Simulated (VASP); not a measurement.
# ZnCdTeS4 (I-4) in VASP: single point with PBE

Aim: the single point of ZnCdTeS4 with PBE.

All numbers are computed with VASP 6.6.1; they aren't measurements. Logs are shortened: lines on timing, memory, paths and dates and some standing lists are left out, and cuts for length are marked.

### 1 The cell of the first run

The structure is tetragonal, space group I-4 (No. 82). The conventional cell has a = 5.728 Å, b = 5.728 Å, c = 11.088 Å, α = 90.00°, β = 90.00°, γ = 90.00°. Within 3.1 Å of Zn (site symmetry -4) lie 4 S at 2.38 Å. Cd (site symmetry -4) has 4 S at 2.56 Å within 3.4 Å. Te (site symmetry -4) has 4 S at 2.59 Å within 3.4 Å. Within 3.1 Å of S (site symmetry 1) lie 1 Zn at 2.38 Å and 1 Cd at 2.56 Å and 1 Te at 2.59 Å.

The cell was generated, and may not be a known phase.

### 2 Single point, PBE

The input, INCAR:

```
SYSTEM = ZnCdTeS4
PREC     = Accurate       ! precision mode
ENCUT    = 500            ! plane-wave cutoff, eV
EDIFF    = 1E-6           ! SCF threshold, eV
ISMEAR   = 0              ! smearing method
SIGMA    = 0.15           ! smearing width, eV
LREAL    = .FALSE.        ! projectors in reciprocal space
LASPH    = .TRUE.         ! aspherical terms in the spheres
NELM     = 120            ! most SCF steps
ALGO     = Normal         ! electronic algorithm
ISIF     = 2              ! what is computed and relaxed
LWAVE    = .FALSE.        ! write WAVECAR
LCHARG   = .FALSE.        ! write CHGCAR
GGA      = PE             ! functional
NBANDS   = 36             ! bands
GGA_COMPAT= .FALSE.
```

The input, KPOINTS:

```
Automatic mesh
0
G
  3 3 3
  0 0 0
```

The input, POSCAR:

```
ZnCdTeS4
1.0
   -2.8640124600      2.8640124600      5.5438905250
    2.8640124600     -2.8640124600      5.5438905250
    2.8640124600      2.8640124600     -5.5438905250
Zn Cd Te S
1 1 1 4
Direct
    0.2500000000      0.7500000000      0.5000000000
    0.7500000000      0.2500000000      0.5000000000
    0.5000000000      0.5000000000      0.0000000000
    0.1196059680      0.0916534702      0.4587418521
    0.6329116181      0.6608641159      0.5412581479
    0.3391358841      0.8803940320     -0.0279524978
    0.9083465298      0.3670883819      1.0279524978
```

Potentials or basis: VASP PAW PBE potentials, release 64 (Zn, Cd, Te, S).

Command:

```console
$ cat potpaw_PBE.64/Zn/POTCAR potpaw_PBE.64/Cd/POTCAR potpaw_PBE.64/Te/POTCAR potpaw_PBE.64/S/POTCAR > POTCAR
$ mpirun -np 1 vasp_std > vasp.out
```

OUTCAR:

```text
SYSTEM = ZnCdTeS4
   PREC = Accurate
   ENCUT = 500
   EDIFF = 1E-6
   ISMEAR = 0
   LREAL = .FALSE.
   LASPH = .TRUE.
   NELM = 120
   ISIF = 2
   GGA = PE

 ion  position               nearest neighbor table
   1  0.250  0.750  0.500-   6 2.38   4 2.38   7 2.38   5 2.38
   2  0.750  0.250  0.500-   5 2.56   6 2.56   7 2.56   4 2.56
   3  0.500  0.500  0.000-   6 2.59   7 2.59   4 2.59   5 2.59
   4  0.120  0.092  0.459-   1 2.38   2 2.56   3 2.59
   5  0.633  0.661  0.541-   1 2.38   2 2.56   3 2.59
   6  0.339  0.880  0.972-   1 2.38   2 2.56   3 2.59
   7  0.908  0.367  0.028-   1 2.38   2 2.56   3 2.59

  LATTYP: Found a body centered tetragonal cell.
 ALAT       =     5.7280249200
 C/A-ratio  =     1.9357075440

  Lattice vectors:

 A1 = (  -2.8640124600,   2.8640124600,   5.5438905250)
 A2 = (   2.8640124600,  -2.8640124600,   5.5438905250)
 A3 = (   2.8640124600,   2.8640124600,  -5.5438905250)

Analysis of symmetry for initial positions (statically):
=====================================================================
 Subroutine PRICEL returns:
 Original cell was already a primitive cell.

 Routine SETGRP: Setting up the symmetry group for a
 body centered tetragonal supercell.

 Subroutine GETGRP returns: Found  4 space group operations
 (whereof  4 operations were pure point group operations)
 out of a pool of 16 trial point group operations.

The static configuration has the point symmetry S_4 .

Analysis of symmetry for dynamics (positions and initial velocities):
=====================================================================
 Subroutine PRICEL returns:
 Original cell was already a primitive cell.

 Routine SETGRP: Setting up the symmetry group for a
 body centered tetragonal supercell.

 Subroutine GETGRP returns: Found  4 space group operations
 (whereof  4 operations were pure point group operations)
 out of a pool of 16 trial point group operations.

The dynamic configuration has the point symmetry S_4 .

 Subroutine INISYM returns: Found  4 space group operations
 (whereof  4 operations are pure point group operations),
 and found     1 'primitive' translations

----------------------------------------------------------------------------------------

                                     Primitive cell

  volume of cell :     181.8965

  direct lattice vectors                    reciprocal lattice vectors
    -2.864012460  2.864012460  5.543890525     0.000000000  0.174580246  0.090189371
     2.864012460 -2.864012460  5.543890525     0.174580246  0.000000000  0.090189371
     2.864012460  2.864012460 -5.543890525     0.174580246  0.174580246  0.000000000

  length of vectors
     6.865847136  6.865847136  6.865847136     0.196500343  0.196500343  0.246893752

  position of ions in fractional coordinates (direct lattice)
     0.250000000  0.750000000  0.500000000
     0.750000000  0.250000000  0.500000000
     0.500000000  0.500000000  0.000000000
     0.119605968  0.091653470  0.458741852
     0.632911618  0.660864116  0.541258148
     0.339135884  0.880394032  0.972047502
     0.908346530  0.367088382  0.027952498

  ion indices of the primitive-cell ions
   primitive index   ion index
                 1           1
                 2           2
                 3           3
                 4           4
                 5           5
                 6           6
                 7           7

----------------------------------------------------------------------------------------

 KPOINTS: Automatic mesh

Automatic generation of k-mesh.
 Grid dimensions read from file:
 generate k-points for:    3    3    3

 Generating k-lattice:

  Cartesian coordinates                     Fractional coordinates (reciprocal lattice)
     0.000000000  0.058193415  0.030063124     0.333333333  0.000000000  0.000000000
     0.058193415  0.000000000  0.030063124     0.000000000  0.333333333  0.000000000
     0.058193415  0.058193415  0.000000000     0.000000000  0.000000000  0.333333333

  Length of vectors
     0.065500114  0.065500114  0.082297917

  Shift w.r.t. Gamma in fractional coordinates (k-lattice)
     0.000000000  0.000000000  0.000000000

 Subroutine IBZKPT returns following result:
 ===========================================

 Found      6 irreducible k-points:

 Following reciprocal coordinates:
            Coordinates               Weight
  0.000000  0.000000  0.000000      1.000000
  0.333333  0.000000 -0.000000      8.000000
  0.333333  0.333333 -0.000000      8.000000
 -0.333333  0.333333  0.000000      4.000000
 -0.333333  0.333333  0.333333      4.000000
 -0.333333 -0.333333  0.333333      2.000000
   k-points           NKPTS =      6   k-points in BZ     NKDIM =      6   number of bands    NBANDS=     36
   number of dos      NEDOS =    301   number of ions     NIONS =      7
   total plane-waves  NPLWV = 125000
   dimension x,y,z NGX =    50 NGY =   50 NGZ =   50
   dimension x,y,z NGXF=   100 NGYF=  100 NGZF=  100
   ions per type =               1   1   1   4
   NGX,Y,Z   is equivalent  to a cutoff of  12.11, 12.11, 12.11 a.u.
   NGXF,Y,Z  is equivalent  to a cutoff of  24.21, 24.21, 24.21 a.u.
 SYSTEM =  ZnCdTeS4
   PREC   = accura    normal or accurate (medium, high low for compatibility)
   ISTART =      0    job   : 0-new  1-cont  2-samecut
   ICHARG =      2    charge: 1-file 2-atom 10-const
   ISPIN  =      1    spin polarized calculation?
   LNONCOLLINEAR =      F non collinear calculations
   LSORBIT =      F    spin-orbit coupling
   LASPH  =      T    aspherical Exc in radial PAW
   ENCUT  =  500.0 eV  36.75 Ry    6.06 a.u.  12.52 12.52 12.52*2*pi/ulx,y,z
   NELM   =    120;   NELMIN=  2; NELMDL= -5     # of ELM steps
   EDIFF  = 0.1E-05   stopping-criterion for ELM
   LREAL  =      F    real-space projection
   EDIFFG = 0.1E-04   stopping-criterion for IOM
   NSW    =      0    number of steps for IOM
   IBRION =     -1    ionic relax: 0-MD 1-quasi-New 2-CG
   NFREE  =      0    steps in history (QN), initial steepest desc. (CG)
   ISIF   =      2    stress and relaxation
   ISYM   =      2    0-nonsym 1-usesym 2-fastsym
   POTIM  = 0.5000    time-step for ionic-motion
   TEBEG  =    0.0;   TEEND  =   0.0 temperature during run
   PSTRESS=    0.0 pullay stress
   NELECT =      54.0000    total number of electrons
   NUPDOWN=      -1.0000    fix difference up-down
   EMIN   =  10.00;   EMAX   =-10.00  energy-range for DOS
   EFERMI =   0.00;   METHOD = LEGACY
   ISMEAR =     0;   SIGMA  =   0.15  broadening in eV -4-tet -1-fermi 0-gaus
   EFERMI_NEDOS =   21; number of points for ismear=-14 and -15
   IALGO  =     38    algorithm
   IMIX   =      4    mixing-type and parameters
     AMIX     =   0.40;   BMIX     =  1.00
     AMIX_MAG =   1.60;   BMIX_MAG =  1.00
  volume/ion in A,a.u.               =      25.99       175.36
  Fermi-wavevector in a.u.,A,eV,Ry     =   1.092106  2.063780 16.227593  1.192694
  Thomas-Fermi vector in A             =   2.228364
   LORBIT       =      0    0 simple, 1 ext, 2 COOP (PROOUT), +10 PAW based schemes
   GGA     = PE    functional components
   LHFCALC =     F    Hartree Fock is set to
   AEXX    =    0.0000 exact exchange contribution
   IVDW    =     0    specifies the selected vdW correction
   LEPSILON=     F    determine dielectric tensor
   LRPA    =     F    only Hartree local field effects (RPA)
 non-spin polarized calculation
 Gauss-broadening in eV      SIGMA  =   0.15
  energy-cutoff  :      500.00
  volume of cell :      181.90
 maximum number of plane-waves:      4639
 NGX is ok and might be reduce to    50
   NGX = 25   NGY = 25   NGZ = 25

 number of electron      53.9999995 magnetization

 Free energy of the ion-electron system (eV)
  ---------------------------------------------------
  ext. energy  EPLUGINS =         0.00000000
  ---------------------------------------------------
  free energy    TOTEN  =       -22.95116602 eV

  energy without entropy =      -22.95116548  energy(sigma->0) =      -22.95116575

 E-fermi :   3.0736     XC(G=0):  -8.8180

 val. band max:        2.5669937937   @ k =   0.3333   0.0000  -0.0000
 cond. band min:       3.5338293313   @ k =   0.0000   0.0000   0.0000
 fundamental gap:      0.9668355376
 Fermi energy:         3.0735775626

 k-point     1 :       0.0000    0.0000    0.0000
  band No.  band energies     occupation
      1     -11.4824      2.00000
      2      -9.5757      2.00000
      3      -9.5757      2.00000
      4      -9.5467      2.00000
      5      -7.8953      2.00000
      6      -5.4106      2.00000
[... 28 lines left out ...]
     35       8.0321      0.00000
     36       8.9426      0.00000

 k-point     2 :       0.3333    0.0000   -0.0000
  band No.  band energies     occupation
      1     -11.3103      2.00000
      2      -9.8495      2.00000
      3      -9.6550      2.00000
      4      -9.5863      2.00000
      5      -7.6854      2.00000
      6      -5.4207      2.00000
[... 28 lines left out ...]
     35       8.0528      0.00000
     36       8.9900      0.00000

 k-point     3 :       0.3333    0.3333   -0.0000
  band No.  band energies     occupation
      1     -11.1869      2.00000
      2      -9.8917      2.00000
      3      -9.7311      2.00000
      4      -9.6736      2.00000
      5      -7.6482      2.00000
      6      -5.4267      2.00000
[... 28 lines left out ...]
     35       8.4705      0.00000
     36       8.8108      0.00000

 k-point     4 :      -0.3333    0.3333    0.0000
  band No.  band energies     occupation
      1     -11.2350      2.00000
      2      -9.8725      2.00000
      3      -9.7144      2.00000
      4      -9.6044      2.00000
      5      -7.6801      2.00000
      6      -5.4151      2.00000
[... 28 lines left out ...]
     35       8.4347      0.00000
     36       8.9716      0.00000

 k-point     5 :      -0.3333    0.3333    0.3333
  band No.  band energies     occupation
      1     -11.2161      2.00000
      2      -9.9403      2.00000
      3      -9.7775      2.00000
      4      -9.5688      2.00000
      5      -7.6292      2.00000
      6      -5.4554      2.00000
[... 28 lines left out ...]
     35       8.2005      0.00000
     36       8.4616      0.00000

 k-point     6 :      -0.3333   -0.3333    0.3333
  band No.  band energies     occupation
      1     -11.3304      2.00000
      2      -9.9015      2.00000
      3      -9.5804      2.00000
      4      -9.5804      2.00000
      5      -7.7633      2.00000
      6      -5.3956      2.00000
[... 28 lines left out ...]
     35       8.0375      0.00000
     36       8.4117      0.00000

------------------------ aborting loop because EDIFF is reached ----------------------------------------

  FORCE on cell =-STRESS in cart. coord.  units (eV):
  Direction    XX          YY          ZZ          XY          YZ          ZX
  --------------------------------------------------------------------------------------
  -------------------------------------------------------------------------------------
  Total        0.1474571      0.1474571      0.4241126     -0.0000000      0.0000000      0.0000000
  in kB        1.2988288      1.2988288      3.7356600     -0.0000003      0.0000000      0.0000000
  external PRESSURE =       2.1111059 kB  Pullay stress =       0.0000000 kB

 VOLUME and BASIS-vectors are now :
 -----------------------------------------------------------------------------
  energy-cutoff  :      500.00
  volume of cell :      181.90
      direct lattice vectors                 reciprocal lattice vectors
    -2.864012460  2.864012460  5.543890525     0.000000000  0.174580246  0.090189371
     2.864012460 -2.864012460  5.543890525     0.174580246  0.000000000  0.090189371
     2.864012460  2.864012460 -5.543890525     0.174580246  0.174580246  0.000000000

 POSITION                                       TOTAL-FORCE (eV/Angst)
 -----------------------------------------------------------------------------------
      2.86401     -0.00000      2.77195         0.000000      0.000000     -0.000000
     -0.00000      2.86401      2.77195         0.000000      0.000000      0.000000
      0.00000      0.00000      5.54389         0.000000      0.000000      0.000000
      1.23379      1.39390     -1.37202        -0.079206      0.072354      0.047886
      1.63023      1.47011      4.17188         0.079206     -0.072354      0.047886
      4.33413      1.23379      1.37202        -0.072354     -0.079206     -0.047886
     -1.47011      1.63023      6.91591         0.072354      0.079206     -0.047886
 -----------------------------------------------------------------------------------
    total drift:                               -0.000000      0.000000      0.000000

  FREE ENERGIE OF THE ION-ELECTRON SYSTEM (eV)
  ---------------------------------------------------
  free  energy   TOTEN  =       -22.9511660151 eV

  energy  without entropy=      -22.9511654804  energy(sigma->0) =      -22.95116575
```

It took 72 s on 1 thread of Intel Xeon 8481C, shared host; peak memory 0.37 GiB.

Results:

* Free energy: -22.9512 eV
* Pressure: 0.2 GPa
* Largest force: 0.117 eV/Å
* Band gap on the k mesh: 0.97 eV (least direct gap 1.45 eV)

Forces in eV/Å, atoms in the order of the input:
```
Zn   0.000  0.000  0.000
Cd   0.000  0.000  0.000
Te   0.000  0.000  0.000
S   -0.079  0.072  0.048
S    0.079 -0.072  0.048
S   -0.072 -0.079 -0.048
S    0.072  0.079 -0.048
```

Caveat: spin-orbit coupling is left out, which moves the levels of the heavy elements.
